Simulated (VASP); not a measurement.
Crystal: SiO2.

```
CELL_PARAMETERS angstrom
4.91528 0.00000 0.00000
-2.45764 4.25676 0.00000
0.00000 0.00000 5.42209
ATOMIC_POSITIONS crystal
Si 0.46612 0.00000 0.66667
Si 0.00000 0.46612 0.33333
Si 0.53388 0.53388 0.00000
O 0.25149 0.41474 0.22951
O 0.58985 0.86384 0.88690
O 0.13616 0.72602 0.55356
O 0.41015 0.27398 0.77977
O 0.86384 0.58985 0.11310
O 0.72602 0.13616 0.44644
```

Base run:

* Program: VASP 6.6.1
* Functional: revPBE
* Dispersion: D3(BJ)
* Potentials or basis: VASP PAW PBE potentials, release 64 (Si, O)
* Cutoff: 600 eV
* k mesh: 6 × 6 × 4
* Occupations: gaussian, width 0.05 eV
* Spin: no spin polarisation

Its results: band gap on the k mesh 5.99 eV (least direct gap 6.24 eV); pressure 2.6 GPa; largest force 8.296 eV/Å.

Task: The run is repeated on the same cell with these changes: functional from revPBE to PBE; further incar settings from ALGO = Normal; EDIFF = 1e-06; NBANDS = 34; ISYM = 0 to ALGO = Normal; EDIFF = 1e-06; NBANDS = 34. What comes out?

Result: Band gap on the k mesh 5.80 eV (least direct gap 6.06 eV); pressure 2.5 GPa; largest force 8.203 eV/Å.

Caveats: the stress differs along the axes, from -1 to 8 GPa; the PAW data sets were made with another functional, which shifts forces and pressure a little (at least some runs); forces of over 1 eV/Å act on the atoms, so gaps and moduli don't describe the material at rest (at least some runs).

A k mesh can miss the band edges.

Wall times with 9 atoms in the input: revPBE+D3(BJ) single point, 7.9 min; PBE+D3(BJ) single point, 9.4 min. They ran on one MPI rank of virtual AMD Turin. Launch command: `mpirun -np 1 vasp_std > vasp.out`. The times give a sense of scale, and aren't a controlled comparison. The hosts were shared with other jobs, which can slow a run.
